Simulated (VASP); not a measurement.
Set up this calculation in VASP 6.6.1, as the native input.

- Task: single point
- Functional: PBE
- Potentials or basis: VASP PAW PBE potentials, release 64 (Sn_d, Te, O)
- Cutoff: 600 eV
- k mesh: 2 × 2 × 3
- Occupations: gaussian, width 0.15 eV
- Spin: no spin polarisation
- Dipole correction: no
- Further INCAR settings: ALGO = Normal; EDIFF = 1e-06; NBANDS = 39

The structure of Sn3Te2O lies in POSCAR:

```
Sn3Te2O
1.0
    6.9350074411      0.0000000000      0.0000000000
   -3.4675037206      6.0058926195      0.0000000000
    0.0000000000      0.0000000000      4.4303094600
Sn Te O
3 2 1
Direct
    0.0000000000      0.3174693128      0.0000000000
    0.3174693128      0.0000000000      0.0000000000
    0.6825306872      0.6825306872      0.0000000000
    0.3333333333      0.6666666667      0.5000000000
    0.6666666667      0.3333333333      0.5000000000
    0.0000000000      0.0000000000      0.0000000000
```

The input as run:

INCAR

```
SYSTEM = Sn3Te2O
PREC = Accurate
ENCUT = 600
EDIFF = 1E-6
ISMEAR = 0
SIGMA = 0.15
LREAL = .FALSE.
LASPH = .TRUE.
NELM = 120
ALGO = Normal
ISIF = 2
LWAVE = .FALSE.
LCHARG = .FALSE.
GGA = PE
NBANDS = 39
GGA_COMPAT = .FALSE.
```

KPOINTS

```
regular mesh
0
G
  2 2 3
  0 0 0
```

Potentials or basis: VASP PAW PBE potentials, release 64 (Sn_d, Te, O).

Run with:

```sh
$ cat potpaw_PBE.64/Sn_d/POTCAR potpaw_PBE.64/Te/POTCAR potpaw_PBE.64/O/POTCAR > POTCAR
$ mpirun -np 1 vasp_std > vasp.out
```

It gave:

* Pressure: 0.0 GPa
* Largest force: 0.008 eV/Å
* Band gap on the k mesh: 0.30 eV (least direct gap 0.37 eV)

Caveat: the k points lie up to 0.52 Å⁻¹ apart; semilocal functionals underestimate gaps, and a narrow one can read as zero; spin-orbit coupling is left out, which moves the levels of the heavy elements.

Run time: 89 s on 1 thread of Intel Xeon 8481C, with other jobs on the host, peak memory 0.34 GiB.
